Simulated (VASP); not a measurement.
**Ir: single point with r2SCAN**

Ir:

```
CELL_PARAMETERS angstrom
0.00000 1.89881 1.89881
1.89881 0.00000 1.89881
1.89881 1.89881 0.00000
ATOMIC_POSITIONS crystal
Ir 0.00000 0.00000 0.00000
```

```json
{"Program": "VASP 6.6.1", "Task": "single point", "Functional": "r2SCAN", "Potentials or basis": "VASP PAW PBE potentials, release 64 (Ir)", "Cutoff": "550 eV", "k mesh": "20 × 20 × 20", "Occupations": "gaussian, width 0.05 eV", "Spin": "no spin polarisation"}
```

```
Pressure               : 18.1 GPa
Band gap on the k mesh : zero (an odd number of electrons rules out a gap without spin polarisation)
```

Levels at points of the mesh, in eV from the Fermi level:
| k point | band 1 | band 2 | band 3 | band 4 | band 5 | band 6 | band 7 | band 8 |
| --- | --- | --- | --- | --- | --- | --- | --- | --- |
| (0.00, 0.00, 0.00) | -11.83 | -4.14 | -4.14 | -4.14 | -1.28 | -1.28 | 15.10 | 21.17 |
| (0.50, 0.00, 0.00) | -8.71 | -4.31 | -4.31 | -0.72 | 1.06 | 1.06 | 8.09 | 14.73 |
| (0.50, 0.50, 0.00) | -8.55 | -7.94 | 0.97 | 1.73 | 1.73 | 1.86 | 11.62 | 12.57 |

Wall time 68 s on 1 thread of Intel Xeon 8481C, on a shared host, peak memory 0.18 GiB.

Caveat: the cell stands under pressure; the PAW data sets were made with another functional, which shifts forces and pressure a little; spin-orbit coupling is left out, which moves the levels of the heavy elements.
